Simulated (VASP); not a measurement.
# I2O3: single point with PBE

Crystal: I2O3.

```
I O
1.0
     5.58741    0.00000    0.00000
     0.00000    5.58741    0.00000
     0.00000    0.00000    5.58741
I O
4 6
Direct
  0.25000 0.25000 0.25000
  0.75000 0.75000 0.25000
  0.75000 0.25000 0.75000
  0.25000 0.75000 0.75000
  0.50000 0.00000 0.00000
  0.00000 0.50000 0.00000
  0.00000 0.00000 0.50000
  0.50000 0.50000 0.00000
  0.50000 0.00000 0.50000
  0.00000 0.50000 0.50000
```

* Program: VASP 6.6.1
* Task: single point
* Functional: PBE
* Potentials or basis: VASP PAW PBE potentials, release 64 (I, O)
* Cutoff: 520 eV
* k mesh: 10 × 10 × 10
* Occupations: fermi-dirac, width 0.0612256 eV
* Spin: no spin polarisation

```
Pressure               : -3.7 GPa
Band gap on the k mesh : zero (bands 32 and 33 overlap by 0.80 eV)
```

Levels at points of the mesh, in eV from the Fermi level:
```tsv
k point	band 29	band 30	band 31	band 32	band 33	band 34	band 35	band 36
(0.00, 0.00, 0.00)	-2.07	-1.25	-1.25	-0.35	-0.35	-0.35	1.50	1.50
(0.50, 0.00, 0.00)	-1.82	-1.82	0.02	0.02	0.15	0.15	1.48	1.48
(0.50, 0.50, 0.00)	-1.33	-1.33	-0.45	-0.45	0.97	0.97	1.41	1.41
(0.50, 0.50, 0.50)	-2.08	-2.08	-1.40	0.43	1.68	1.68	1.71	1.71
```

It took 7.4 min on 1 thread of Intel(R) Xeon(R) Platinum 8488C (Sapphire Rapids), with other jobs on the host, peak memory 0.45 GiB.

Caveat: the cell stands under tension; spin-orbit coupling is left out, which moves the levels of the heavy elements.
